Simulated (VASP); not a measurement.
# BeH2O2 (P2_12_12_1) in VASP: settings compared

BeH2O2 is run at these levels: r2SCAN, PBEsol; tasks: electric field gradients.

Program: VASP 6.6.1. These are calculated values, not measurements. Logs are shortened: lines on timing, memory, paths and dates and some standing lists are left out, and cuts for length are marked.

## (1) The cell of the first run

It takes space group P2_12_12_1 (No. 19, orthorhombic). The conventional cell has a = 4.536 Å, b = 4.632 Å, c = 7.038 Å, α = 90.00°, β = 90.00°, γ = 90.00°. Be (site symmetry 1) has 4 O at 1.63 to 1.66 Å and 4 H at 2.15 to 2.29 Å within 2.3 Å. H (site symmetry 1) has 1 O at 0.99 Å within 1.3 Å. H (site symmetry 1) has 1 O at 0.99 Å within 1.3 Å. O (site symmetry 1) has 1 H at 0.99 Å within 1.3 Å. O (site symmetry 1) has 1 H at 0.99 Å within 1.3 Å.

## (2) Electric field gradients, r2SCAN

The input, POSCAR:

```
BeH2O2
1.0
    4.5356000000      0.0000000000      0.0000000000
    0.0000000000      4.6317000000      0.0000000000
    0.0000000000      0.0000000000      7.0379000000
Be H O
4 8 8
Direct
    0.0426908791      0.6922762035      0.6260397378
    0.4573091209      0.3077237965      0.1260397378
    0.5426908791      0.8077237965      0.3739602622
    0.9573091209      0.1922762035      0.8739602622
    0.2762491387      0.0894421828      0.5787313005
    0.2237508613      0.9105578172      0.0787313005
    0.7762491387      0.4105578172      0.4212686995
    0.7237508613      0.5894421828      0.9212686995
    0.3526449818      0.4107565471      0.7847727946
    0.1473550182      0.5892434529      0.2847727946
    0.8526449818      0.0892434529      0.2152272054
    0.6473550182      0.9107565471      0.7152272054
    0.1713158506      0.1145781718      0.0565992532
    0.3286841494      0.8854218282      0.5565992532
    0.6713158506      0.3854218282      0.9434007468
    0.8286841494      0.6145781718      0.4434007468
    0.1557014308      0.3938287796      0.7257349637
    0.3442985692      0.6061712204      0.2257349637
    0.6557014308      0.1061712204      0.2742650363
    0.8442985692      0.8938287796      0.7742650363
```

The input, INCAR.step1:

```
SYSTEM = BeH2O2
PREC = Accurate ; ENCUT = 520
ISMEAR = -1 ; SIGMA = 0.02
LREAL = Auto ; LASPH = .True.
NELM = 100 ; NBANDS = 48
GGA = PE ; ALGO = Normal
EDIFF = 1E-4 ; LWAVE = .True.
LCHARG = .False.
```

The input, INCAR.step2:

```
SYSTEM = BeH2O2
PREC = Accurate ; ENCUT = 520
EDIFF = 1E-8 ; ISMEAR = -1
SIGMA = 0.02 ; LREAL = Auto
LASPH = .True. ; NELM = 100
ALGO = Normal ; ISIF = 2
LWAVE = .False. ; LCHARG = .False.
METAGGA = R2SCAN ; LMIXTAU = .True.
LEFG = .True. ; NBANDS = 48
ISTART = 1
```

The input, KPOINTS:

```
Automatic mesh
0
Gamma
  5 5 3
  0 0 0
```

Potentials or basis: VASP PAW PBE potentials, release 64 (Be, H, O).

The run is started by

```bash
> cat potpaw_PBE.64/Be/POTCAR potpaw_PBE.64/H/POTCAR potpaw_PBE.64/O/POTCAR > POTCAR
> cp INCAR.step1 INCAR
> mpirun -np 1 vasp_std > vasp.out
> cp INCAR.step2 INCAR
> mpirun -np 1 vasp_std > vasp.out
```

OUTCAR:

```text
SYSTEM = BeH2O2
   PREC = Accurate
   ENCUT = 520
   EDIFF = 1E-8
   ISMEAR = -1
   LREAL = Auto
   LASPH = .True.
   NELM = 100
   ISIF = 2
   METAGGA = R2SCAN
   ISTART = 1

 ion  position               nearest neighbor table
   1  0.043  0.692  0.626-  17 1.63  14 1.65  16 1.65  20 1.66
   2  0.457  0.308  0.126-  18 1.63  13 1.65  15 1.65  19 1.66
   3  0.543  0.808  0.374-  19 1.63  16 1.65  14 1.65  18 1.66
   4  0.957  0.192  0.874-  20 1.63  15 1.65  13 1.65  17 1.66
   5  0.276  0.089  0.579-  14 0.99
   6  0.224  0.911  0.079-  13 0.99
   7  0.776  0.411  0.421-  16 0.99
   8  0.724  0.589  0.921-  15 0.99
   9  0.353  0.411  0.785-  17 0.99
  10  0.147  0.589  0.285-  18 0.99
  11  0.853  0.089  0.215-  19 0.99
  12  0.647  0.911  0.715-  20 0.99
  13  0.171  0.115  0.057-   6 0.99   2 1.65   4 1.65
  14  0.329  0.885  0.557-   5 0.99   1 1.65   3 1.65
  15  0.671  0.385  0.943-   8 0.99   4 1.65   2 1.65
  16  0.829  0.615  0.443-   7 0.99   3 1.65   1 1.65
  17  0.156  0.394  0.726-   9 0.99   1 1.63   4 1.66
  18  0.344  0.606  0.226-  10 0.99   2 1.63   3 1.66
  19  0.656  0.106  0.274-  11 0.99   3 1.63   2 1.66
  20  0.844  0.894  0.774-  12 0.99   4 1.63   1 1.66

  LATTYP: Found a simple orthorhombic cell.
 ALAT       =     4.5356000000
 B/A-ratio  =     1.0211879354
 C/A-ratio  =     1.5517020901

  Lattice vectors:

 A1 = (   4.5356000000,   0.0000000000,   0.0000000000)
 A2 = (   0.0000000000,   4.6317000000,   0.0000000000)
 A3 = (   0.0000000000,   0.0000000000,   7.0379000000)

Analysis of symmetry for initial positions (statically):
=====================================================================
 Subroutine PRICEL returns:
 Original cell was already a primitive cell.

 Routine SETGRP: Setting up the symmetry group for a
 simple orthorhombic supercell.

 Subroutine GETGRP returns: Found  4 space group operations
 (whereof  1 operations were pure point group operations)
 out of a pool of  8 trial point group operations.

The static configuration has the point symmetry C_1 .
 The point group associated with its full space group is D_2 .

Analysis of symmetry for dynamics (positions and initial velocities):
=====================================================================
 Subroutine PRICEL returns:
 Original cell was already a primitive cell.

 Routine SETGRP: Setting up the symmetry group for a
 simple orthorhombic supercell.

 Subroutine GETGRP returns: Found  4 space group operations
 (whereof  1 operations were pure point group operations)
 out of a pool of  8 trial point group operations.

The dynamic configuration has the point symmetry C_1 .
 The point group associated with its full space group is D_2 .

 Subroutine INISYM returns: Found  4 space group operations
 (whereof  1 operations are pure point group operations),
 and found     1 'primitive' translations

----------------------------------------------------------------------------------------

                                     Primitive cell

  volume of cell :     147.8490

  direct lattice vectors                    reciprocal lattice vectors
     4.535600000  0.000000000  0.000000000     0.220477996  0.000000000  0.000000000
     0.000000000  4.631700000  0.000000000     0.000000000  0.215903448  0.000000000
     0.000000000  0.000000000  7.037900000     0.000000000  0.000000000  0.142087839

  length of vectors
     4.535600000  4.631700000  7.037900000     0.220477996  0.215903448  0.142087839

  position of ions in fractional coordinates (direct lattice)
     0.042690879  0.692276204  0.626039738
     0.457309121  0.307723796  0.126039738
     0.542690879  0.807723796  0.373960262
     0.957309121  0.192276204  0.873960262
     0.276249139  0.089442183  0.578731301
     0.223750861  0.910557817  0.078731301
[... 12 lines left out ...]
     0.655701431  0.106171220  0.274265036
     0.844298569  0.893828780  0.774265036

  ion indices of the primitive-cell ions
   primitive index   ion index
                 1           1
                 2           2
                 3           3
                 4           4
                 5           5
[... 63 lines left out ...]
   number of dos      NEDOS =    301   number of ions     NIONS =     20
   total plane-waves  NPLWV =  69984
   dimension x,y,z NGX =    36 NGY =   36 NGZ =   54
   dimension x,y,z NGXF=    72 NGYF=   72 NGZF=  108
   ions per type =               4   8   8
   NGX,Y,Z   is equivalent  to a cutoff of  13.20, 12.92, 12.76 a.u.
   NGXF,Y,Z  is equivalent  to a cutoff of  26.39, 25.84, 25.51 a.u.
 SYSTEM =  BeH2O2
   PREC   = accura    normal or accurate (medium, high low for compatibility)
   ISTART =      1    job   : 0-new  1-cont  2-samecut
   ICHARG =      0    charge: 1-file 2-atom 10-const
   ISPIN  =      1    spin polarized calculation?
   LNONCOLLINEAR =      F non collinear calculations
   LSORBIT =      F    spin-orbit coupling
   LASPH  =      T    aspherical Exc in radial PAW
   ENCUT  =  520.0 eV  38.22 Ry    6.18 a.u.   8.43  8.61 13.09*2*pi/ulx,y,z
   NELM   =    100;   NELMIN=  2; NELMDL=  0     # of ELM steps
   EDIFF  = 0.1E-07   stopping-criterion for ELM
   LREAL  =      T    real-space projection
   EDIFFG = 0.1E-06   stopping-criterion for IOM
   NSW    =      0    number of steps for IOM
   IBRION =     -1    ionic relax: 0-MD 1-quasi-New 2-CG
   NFREE  =      0    steps in history (QN), initial steepest desc. (CG)
   ISIF   =      2    stress and relaxation
   ISYM   =      2    0-nonsym 1-usesym 2-fastsym
   POTIM  = 0.5000    time-step for ionic-motion
   TEBEG  =    0.0;   TEEND  =   0.0 temperature during run
   PSTRESS=    0.0 pullay stress
   NELECT =      64.0000    total number of electrons
   NUPDOWN=      -1.0000    fix difference up-down
   EMIN   =  10.00;   EMAX   =-10.00  energy-range for DOS
   EFERMI =   0.00;   METHOD = LEGACY
   ISMEAR =    -1;   SIGMA  =   0.02  broadening in eV -4-tet -1-fermi 0-gaus
   EFERMI_NEDOS =   21; number of points for ismear=-14 and -15
   IALGO  =     38    algorithm
   IMIX   =      4    mixing-type and parameters
     AMIX     =   0.40;   BMIX     =  1.00
     AMIX_MAG =   1.60;   BMIX_MAG =  1.00
  volume/ion in A,a.u.               =       7.39        49.89
  Fermi-wavevector in a.u.,A,eV,Ry     =   1.238403  2.340243 20.866473  1.533643
  Thomas-Fermi vector in A             =   2.372930
   LORBIT       =      0    0 simple, 1 ext, 2 COOP (PROOUT), +10 PAW based schemes
   METAGGA = R2SCAN    functional components
   LHFCALC =     F    Hartree Fock is set to
   AEXX    =    0.0000 exact exchange contribution
   IVDW    =     0    specifies the selected vdW correction
   LEPSILON=     F    determine dielectric tensor
   LRPA    =     F    only Hartree local field effects (RPA)
 non-spin polarized calculation
  energy-cutoff  :      520.00
  volume of cell :      147.85
 maximum number of plane-waves:      3997
 NGX is ok and might be reduce to    36
   NGX = 17   NGY = 17   NGZ = 27

 number of electron      63.9999991 magnetization

 Free energy of the ion-electron system (eV)
  ---------------------------------------------------
  ext. energy  EPLUGINS =         0.00000000
  ---------------------------------------------------
  free energy    TOTEN  =      -129.37813822 eV

  energy without entropy =     -129.37813822  energy(sigma->0) =     -129.37813822

 E-fermi :  -0.4111     XC(G=0):  -9.7660

 val. band max:       -0.8592156353   @ k =   0.0000   0.0000   0.0000
 cond. band min:       5.3514097398   @ k =   0.0000   0.0000   0.0000
 fundamental gap:      6.2106253751
 Fermi energy:        -0.4110864502

 k-point     1 :       0.0000    0.0000    0.0000
  band No.  band energies     occupation
      1     -20.4564      2.00000
      2     -19.7669      2.00000
      3     -19.5317      2.00000
      4     -19.1423      2.00000
      5     -19.1047      2.00000
      6     -19.0851      2.00000
[... 835 lines left out ...]
     43      12.3788      0.00000
     44      12.5726      0.00000
 [bands above 44 left out]

------------------------ aborting loop because EDIFF is reached ----------------------------------------

  FORCE on cell =-STRESS in cart. coord.  units (eV):
  Direction    XX          YY          ZZ          XY          YZ          ZX
  --------------------------------------------------------------------------------------
  -------------------------------------------------------------------------------------
  Total       -3.4013463     -2.4605966     -2.6754535      0.0000000      0.0000000      0.0000000
  in kB      -36.8589686    -26.6644566    -28.9927716      0.0000000      0.0000000      0.0000000
  external PRESSURE =     -30.8387323 kB  Pullay stress =       0.0000000 kB

 VOLUME and BASIS-vectors are now :
 -----------------------------------------------------------------------------
  energy-cutoff  :      520.00
  volume of cell :      147.85
      direct lattice vectors                 reciprocal lattice vectors
     4.535600000  0.000000000  0.000000000     0.220477996  0.000000000  0.000000000
     0.000000000  4.631700000  0.000000000     0.000000000  0.215903448  0.000000000
     0.000000000  0.000000000  7.037900000     0.000000000  0.000000000  0.142087839

 POSITION                                       TOTAL-FORCE (eV/Angst)
 -----------------------------------------------------------------------------------
      0.19363      3.20642      4.40601         0.011830     -0.021866      0.002116
      2.07417      1.42528      0.88706        -0.011830      0.021866      0.002116
      2.46143      3.74113      2.63189         0.011830      0.021866     -0.002116
      4.34197      0.89057      6.15084        -0.011830     -0.021866     -0.002116
      1.25296      0.41427      4.07305         0.079329     -0.273490     -0.041900
      1.01484      4.21743      0.55410        -0.079329      0.273490     -0.041900
[... 12 lines left out ...]
      2.97400      0.49175      1.93025         0.195919     -0.090949     -0.163733
      3.82940      4.13995      5.44920        -0.195919      0.090949     -0.163733
 -----------------------------------------------------------------------------------
    total drift:                               -0.000000      0.000000      0.000000

  FREE ENERGIE OF THE ION-ELECTRON SYSTEM (eV)
  ---------------------------------------------------
  free  energy   TOTEN  =      -129.3781382176 eV

  energy  without entropy=     -129.3781382176  energy(sigma->0) =     -129.37813822

 Electric field gradients (V/A^2)
---------------------------------------------------------------------
 ion       V_xx      V_yy      V_zz      V_xy      V_xz      V_yz
---------------------------------------------------------------------
   1      -0.082    -0.630     0.712     0.116    -0.384     0.481
   2      -0.082    -0.630     0.712     0.116     0.384    -0.481
   3      -0.082    -0.630     0.712    -0.116     0.384     0.481
   4      -0.082    -0.630     0.712    -0.116    -0.384    -0.481
   5     -13.726    30.075   -16.348   -10.672    -2.224     6.341
   6     -13.726    30.075   -16.348   -10.672     2.224    -6.341
[... 12 lines left out ...]
  19      77.977   -44.413   -33.564   -15.881   -55.185   -16.098
  20      77.977   -44.413   -33.564   -15.881    55.185    16.098
---------------------------------------------------------------------

 Electric field gradients after diagonalization (V/A^2)
 (convention: |V_zz| > |V_xx| > |V_yy|)
----------------------------------------------------------------------
 ion       V_xx      V_yy      V_zz     asymmetry (V_yy - V_xx)/ V_zz
----------------------------------------------------------------------
   1      -0.858    -0.115     0.973       0.763
   2      -0.858    -0.115     0.973       0.763
   3      -0.858    -0.115     0.973       0.763
   4      -0.858    -0.115     0.973       0.763
   5     -17.622   -15.811    33.433       0.054
   6     -17.622   -15.811    33.433       0.054
[... 12 lines left out ...]
  19     -72.237   -28.942   101.179       0.428
  20     -72.237   -28.942   101.179       0.428
----------------------------------------------------------------------

           NMR quadrupolar parameters

 Cq : quadrupolar parameter    Cq=e*Q*V_zz/h
 eta: asymmetry parameters     (V_yy - V_xx)/ V_zz
 Q  : nuclear electric quadrupole moment in mb (millibarn)
----------------------------------------------------------------------
 ion       Cq(MHz)       eta       Q (mb)
----------------------------------------------------------------------
   1       0.002       0.763       1.000
   2       0.002       0.763       1.000
   3       0.002       0.763       1.000
   4       0.002       0.763       1.000
   5       0.081       0.054       1.000
   6       0.081       0.054       1.000
[... 12 lines left out ...]
  19       0.245       0.428       1.000
  20       0.245       0.428       1.000
----------------------------------------------------------------------
```

Wall time 7.5 min (1 thread of AMD EPYC 9R14 (Zen 4), shared host); peak memory 0.28 GiB.

What came out:

```yaml
Free_energy: -129.3781 eV
Pressure: -3.1 GPa
Largest_force: 0.288 eV/Å
Band_gap_on_the_k_mesh: 6.21 eV
Largest_electric_field_gradient_by_atom: Be +1.0; H +33.4, +32.9 (each value once); O +101.8, +101.2 (each value once) V/Å²
```

Forces in eV/Å, atoms in the order of the input:
```
Be   0.012 -0.022  0.002
Be  -0.012  0.022  0.002
Be   0.012  0.022 -0.002
Be  -0.012 -0.022 -0.002
H    0.079 -0.273 -0.042
H   -0.079  0.273 -0.042
H    0.079  0.273  0.042
H   -0.079 -0.273  0.042
H   -0.248 -0.032 -0.138
H    0.248  0.032 -0.138
H   -0.248  0.032  0.138
H    0.248 -0.032  0.138
O    0.117 -0.233 -0.015
O   -0.117  0.233 -0.015
O    0.117  0.233  0.015
O   -0.117 -0.233  0.015
O    0.196  0.091  0.164
O   -0.196 -0.091  0.164
O    0.196 -0.091 -0.164
O   -0.196  0.091 -0.164
```

Stress tensor (GPa, compression positive):
```
-3.69  0.00  0.00
 0.00 -2.67  0.00
 0.00  0.00 -2.90
```

Electric field gradients, principal values (V/Å²):
```tsv
atom	least	middle	greatest (by size)
1 Be	-0.115	-0.858	0.973
2 Be	-0.115	-0.858	0.973
3 Be	-0.115	-0.858	0.973
4 Be	-0.115	-0.858	0.973
5 H	-15.811	-17.622	33.433
6 H	-15.811	-17.622	33.433
7 H	-15.811	-17.622	33.433
8 H	-15.811	-17.622	33.433
9 H	-15.634	-17.218	32.852
10 H	-15.634	-17.218	32.852
11 H	-15.634	-17.218	32.852
12 H	-15.634	-17.218	32.852
13 O	-27.747	-74.020	101.767
14 O	-27.747	-74.020	101.767
15 O	-27.747	-74.020	101.767
16 O	-27.747	-74.020	101.767
17 O	-28.942	-72.237	101.179
18 O	-28.942	-72.237	101.179
19 O	-28.942	-72.237	101.179
20 O	-28.942	-72.237	101.179
```

Caveat: the cell stands under tension; without QUAD_EFG the Cq values of the log hold for a quadrupole moment of 1 mb, not for the nuclei; the PAW data sets were made with another functional, which shifts forces and pressure a little; an odd mesh through Γ misses points on the zone boundary, where band edges can lie.

(Continued in part 2 of 2.)
